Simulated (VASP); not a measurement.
# AgO (I-4m2) in VASP: single point with PBEsol

Aim: the single point of AgO with PBEsol.

Everything below comes from runs of VASP 6.6.1. Logs are shortened: lines on timing, memory, paths and dates and some standing lists are left out, and cuts for length are marked.

## (1) The cell of the first run

Symmetry: I-4m2, No. 119, tetragonal system. The conventional cell has a = 3.350 Å, b = 3.350 Å, c = 4.975 Å, α = 90.00°, β = 90.00°, γ = 90.00°. Within 2.8 Å of Ag (site symmetry -4m2) lie 4 O at 2.09 Å. O (site symmetry -4m2) has 4 Ag at 2.09 Å within 2.8 Å.

## (2) Single point, PBEsol

Input file INCAR:

```
ALGO = Normal
EDIFF = 1E-6
ENCUT = 520
GGA = PS
ISIF = 2
ISMEAR = 0
LASPH = True
LCHARG = False
LREAL = False
LWAVE = False
NBANDS = 16
NELM = 80
PREC = Accurate
SIGMA = 0.15
```

Input file KPOINTS:

```
k-points
0
Gamma
  18 18 18
```

Input file POSCAR:

```
AgO
1.0
    0.0000000000      2.3691544975      2.4876122224
    2.3691544975      0.0000000000      2.4876122224
    2.3691544975      2.3691544975      0.0000000000
Ag O
1 1
Direct
    0.0000000000      0.0000000000      0.0000000000
    0.7500000000      0.7500000000      0.7500000000
```

Potentials or basis: VASP PAW PBE potentials, release 64 (Ag, O).

Launch:

```
> cat potpaw_PBE.64/Ag/POTCAR potpaw_PBE.64/O/POTCAR > POTCAR
> mpirun -np 1 vasp_std > vasp.out
```

OUTCAR:

```text
EDIFF = 1E-6
   ENCUT = 520
   GGA = PS
   ISIF = 2
   ISMEAR = 0
   LASPH = True
   LREAL = False
   NELM = 80
   PREC = Accurate

 ion  position               nearest neighbor table
   1  0.000  0.000  0.000-   2 2.09   2 2.09   2 2.09   2 2.09
   2  0.750  0.750  0.750-   1 2.09   1 2.09   1 2.09   1 2.09

  LATTYP: Found a body centered tetragonal cell.
 ALAT       =     3.3504904217
 C/A-ratio  =     1.4849242405

  Lattice vectors:

 A1 = (  -2.3691544975,   0.0000000000,   2.4876122224)
 A2 = (   2.3691544975,   0.0000000000,   2.4876122224)
 A3 = (   0.0000000000,   2.3691544975,  -2.4876122224)

Analysis of symmetry for initial positions (statically):
=====================================================================
 Subroutine PRICEL returns:
 Original cell was already a primitive cell.

 Routine SETGRP: Setting up the symmetry group for a
 body centered tetragonal supercell.

 Subroutine GETGRP returns: Found  8 space group operations
 (whereof  8 operations were pure point group operations)
 out of a pool of 16 trial point group operations.

The static configuration has the point symmetry D_2d.

Analysis of symmetry for dynamics (positions and initial velocities):
=====================================================================
 Subroutine PRICEL returns:
 Original cell was already a primitive cell.

 Routine SETGRP: Setting up the symmetry group for a
 body centered tetragonal supercell.

 Subroutine GETGRP returns: Found  8 space group operations
 (whereof  8 operations were pure point group operations)
 out of a pool of 16 trial point group operations.

The dynamic configuration has the point symmetry D_2d.

 Subroutine INISYM returns: Found  8 space group operations
 (whereof  8 operations are pure point group operations),
 and found     1 'primitive' translations

----------------------------------------------------------------------------------------

                                     Primitive cell

  volume of cell :      27.9254

  direct lattice vectors                    reciprocal lattice vectors
     0.000000000  2.369154497  2.487612222    -0.211045755  0.211045755  0.200995957
     2.369154497  0.000000000  2.487612222     0.211045755 -0.211045755  0.200995957
     2.369154497  2.369154497  0.000000000     0.211045755  0.211045755 -0.200995957

  length of vectors
     3.435274021  3.435274021  3.350490422     0.359833290  0.359833290  0.359833290

  position of ions in fractional coordinates (direct lattice)
     0.000000000  0.000000000  0.000000000
     0.750000000  0.750000000  0.750000000

  ion indices of the primitive-cell ions
   primitive index   ion index
                 1           1
                 2           2

----------------------------------------------------------------------------------------

 KPOINTS: k-points

Automatic generation of k-mesh.
 Grid dimensions read from file:
 generate k-points for:   18   18   18

 Generating k-lattice:

  Cartesian coordinates                     Fractional coordinates (reciprocal lattice)
    -0.011724764  0.011724764  0.011166442     0.055555556  0.000000000  0.000000000
     0.011724764 -0.011724764  0.011166442     0.000000000  0.055555556  0.000000000
     0.011724764  0.011724764 -0.011166442     0.000000000  0.000000000  0.055555556

  Length of vectors
     0.019990738  0.019990738  0.019990738

  Shift w.r.t. Gamma in fractional coordinates (k-lattice)
     0.000000000  0.000000000  0.000000000

 Subroutine IBZKPT returns following result:
 ===========================================

 Found    480 irreducible k-points:

 Following reciprocal coordinates:
            Coordinates               Weight
  0.000000  0.000000  0.000000      1.000000
  0.055556  0.000000  0.000000      8.000000
  0.111111  0.000000  0.000000      8.000000
  0.166667  0.000000  0.000000      8.000000
  0.222222  0.000000  0.000000      8.000000
  0.277778  0.000000  0.000000      8.000000
[... 16 lines left out ...]
 -0.277778  0.055556  0.000000      8.000000
 -0.222222  0.055556  0.000000      8.000000
 [... further k-points ...]
   k-points           NKPTS =    480   k-points in BZ     NKDIM =    480   number of bands    NBANDS=     16
   number of dos      NEDOS =    301   number of ions     NIONS =      2
   total plane-waves  NPLWV =  21952
   dimension x,y,z NGX =    28 NGY =   28 NGZ =   28
   dimension x,y,z NGXF=    56 NGYF=   56 NGZF=   56
   ions per type =               1   1
   NGX,Y,Z   is equivalent  to a cutoff of  13.55, 13.55, 13.89 a.u.
   NGXF,Y,Z  is equivalent  to a cutoff of  27.10, 27.10, 27.79 a.u.
 SYSTEM =  unknown system
   PREC   = accura    normal or accurate (medium, high low for compatibility)
   ISTART =      0    job   : 0-new  1-cont  2-samecut
   ICHARG =      2    charge: 1-file 2-atom 10-const
   ISPIN  =      1    spin polarized calculation?
   LNONCOLLINEAR =      F non collinear calculations
   LSORBIT =      F    spin-orbit coupling
   LASPH  =      T    aspherical Exc in radial PAW
   ENCUT  =  520.0 eV  38.22 Ry    6.18 a.u.   6.39  6.39  6.23*2*pi/ulx,y,z
   NELM   =     80;   NELMIN=  2; NELMDL= -5     # of ELM steps
   EDIFF  = 0.1E-05   stopping-criterion for ELM
   LREAL  =      F    real-space projection
   EDIFFG = 0.1E-04   stopping-criterion for IOM
   NSW    =      0    number of steps for IOM
   IBRION =     -1    ionic relax: 0-MD 1-quasi-New 2-CG
   NFREE  =      0    steps in history (QN), initial steepest desc. (CG)
   ISIF   =      2    stress and relaxation
   ISYM   =      2    0-nonsym 1-usesym 2-fastsym
   POTIM  = 0.5000    time-step for ionic-motion
   TEBEG  =    0.0;   TEEND  =   0.0 temperature during run
   PSTRESS=    0.0 pullay stress
   NELECT =      17.0000    total number of electrons
   NUPDOWN=      -1.0000    fix difference up-down
   EMIN   =  10.00;   EMAX   =-10.00  energy-range for DOS
   EFERMI =   0.00;   METHOD = LEGACY
   ISMEAR =     0;   SIGMA  =   0.15  broadening in eV -4-tet -1-fermi 0-gaus
   EFERMI_NEDOS =   21; number of points for ismear=-14 and -15
   IALGO  =     38    algorithm
   IMIX   =      4    mixing-type and parameters
     AMIX     =   0.40;   BMIX     =  1.00
     AMIX_MAG =   1.60;   BMIX_MAG =  1.00
  volume/ion in A,a.u.               =      13.96        94.22
  Fermi-wavevector in a.u.,A,eV,Ry     =   1.387473  2.621944 26.192336  1.925082
  Thomas-Fermi vector in A             =   2.511691
   LORBIT       =      0    0 simple, 1 ext, 2 COOP (PROOUT), +10 PAW based schemes
   GGA     = PS    functional components
   LHFCALC =     F    Hartree Fock is set to
   AEXX    =    0.0000 exact exchange contribution
   IVDW    =     0    specifies the selected vdW correction
   LEPSILON=     F    determine dielectric tensor
   LRPA    =     F    only Hartree local field effects (RPA)
 non-spin polarized calculation
 Gauss-broadening in eV      SIGMA  =   0.15
  energy-cutoff  :      520.00
  volume of cell :       27.93
 maximum number of plane-waves:       772
 NGX is ok and might be reduce to    28

 number of electron      16.9999998 magnetization

 Free energy of the ion-electron system (eV)
  ---------------------------------------------------
  ext. energy  EPLUGINS =         0.00000000
  ---------------------------------------------------
  free energy    TOTEN  =        -8.01968362 eV

  energy without entropy =       -7.99559334  energy(sigma->0) =       -8.00763848

 E-fermi :   4.8191     XC(G=0): -11.2923

 val. band max:        4.8131813401   @ k =  -0.0556   0.2222   0.1667
 cond. band min:       4.8250362494   @ k =   0.4444   0.0556   0.1667
 fundamental gap:      0.0118549093
 Fermi energy:         4.8191123124

 k-point     1 :       0.0000    0.0000    0.0000
  band No.  band energies     occupation
      1     -13.5657      2.00000
      2      -1.3091      2.00000
      3      -1.2208      2.00000
      4      -1.2208      2.00000
      5       1.4564      2.00000
      6       1.6224      2.00000
[... 8 lines left out ...]
     15      23.8092      0.00000
     16      24.7849      0.00000

 k-point     2 :       0.0556    0.0000    0.0000
  band No.  band energies     occupation
      1     -13.5543      2.00000
      2      -1.3051      2.00000
      3      -1.2221      2.00000
      4      -1.2044      2.00000
      5       1.4535      2.00000
      6       1.6154      2.00000
[... 8 lines left out ...]
     15      24.0243      0.00000
     16      24.6522      0.00000

 k-point     3 :       0.1111    0.0000    0.0000
  band No.  band energies     occupation
      1     -13.5212      2.00000
      2      -1.3077      2.00000
      3      -1.2037      2.00000
      4      -1.1577      2.00000
      5       1.4484      2.00000
      6       1.5978      2.00000
[... 8 lines left out ...]
     15      23.8757      0.00000
     16      24.3538      0.00000

 k-point     4 :       0.1667    0.0000    0.0000
  band No.  band energies     occupation
      1     -13.4705      2.00000
      2      -1.3130      2.00000
      3      -1.1519      2.00000
      4      -1.0875      2.00000
      5       1.4499      2.00000
      6       1.5781      2.00000
[... 8 lines left out ...]
     15      23.6648      0.00000
     16      24.0712      0.00000
[... 324 lines left out ...]
 k-point    22 :      -0.3333    0.0556    0.0000
  band No.  band energies     occupation
      1     -13.2597      2.00000
      2      -1.0323      2.00000
      3      -0.8992      2.00000
      4      -0.8226      2.00000
      5       1.5662      2.00000
      6       1.6959      2.00000
[... 8 lines left out ...]
     15      24.1372      0.00000
     16      24.7074      0.00000

 k-point    23 :      -0.2778    0.0556    0.0000
  band No.  band energies     occupation
      1     -13.3155      2.00000
      2      -1.1813      2.00000
      3      -0.9659      2.00000
      4      -0.8938      2.00000
      5       1.5231      2.00000
      6       1.6179      2.00000
[... 8 lines left out ...]
     15      23.5509      0.00000
     16      24.4321      0.00000

 k-point    24 :      -0.2222    0.0556    0.0000
  band No.  band energies     occupation
      1     -13.3783      2.00000
      2      -1.2844      2.00000
      3      -1.0316      2.00000
      4      -0.9771      2.00000
      5       1.5089      2.00000
      6       1.5537      2.00000
[... 8 lines left out ...]
     15      23.2368      0.00000
     16      24.2639      0.00000

 [... further k-points ...]

------------------------ aborting loop because EDIFF is reached ----------------------------------------

  FORCE on cell =-STRESS in cart. coord.  units (eV):
  Direction    XX          YY          ZZ          XY          YZ          ZX
  --------------------------------------------------------------------------------------
  -------------------------------------------------------------------------------------
  Total        1.7541503      1.7541503      2.0017489      0.0000000     -0.0000000      0.0000000
  in kB      100.6416973    100.6416973    114.8472862      0.0000000     -0.0000000      0.0000000
  external PRESSURE =     105.3768936 kB  Pullay stress =       0.0000000 kB

 VOLUME and BASIS-vectors are now :
 -----------------------------------------------------------------------------
  energy-cutoff  :      520.00
  volume of cell :       27.93
      direct lattice vectors                 reciprocal lattice vectors
     0.000000000  2.369154497  2.487612222    -0.211045755  0.211045755  0.200995957
     2.369154497  0.000000000  2.487612222     0.211045755 -0.211045755  0.200995957
     2.369154497  2.369154497  0.000000000     0.211045755  0.211045755 -0.200995957

 POSITION                                       TOTAL-FORCE (eV/Angst)
 -----------------------------------------------------------------------------------
      0.00000      0.00000      0.00000         0.000000      0.000000      0.000000
      3.55373      3.55373      3.73142        -0.000000     -0.000000     -0.000000
 -----------------------------------------------------------------------------------
    total drift:                                0.000000      0.000000     -0.000000

  FREE ENERGIE OF THE ION-ELECTRON SYSTEM (eV)
  ---------------------------------------------------
  free  energy   TOTEN  =        -8.0196836232 eV

  energy  without entropy=       -7.9955933414  energy(sigma->0) =       -8.00763848
```

It took 2.6 min on 1 thread of Intel Xeon Platinum 8488C (Sapphire Rapids), shared host; peak memory 0.33 GiB.

What came out:

* Free energy: -8.0197 eV
* Pressure: 10.5 GPa
* Band gap on the k mesh: zero (an odd number of electrons rules out a gap without spin polarisation)

Stress tensor (GPa, compression positive):
```
10.06  0.00  0.00
 0.00 10.06  0.00
 0.00  0.00 11.48
```

Caveat: the cell stands under pressure; the PAW data sets were made with another functional, which shifts forces and pressure a little; an odd number of electrons without spin polarisation forces a metal; a magnetic or distorted state may lie lower.
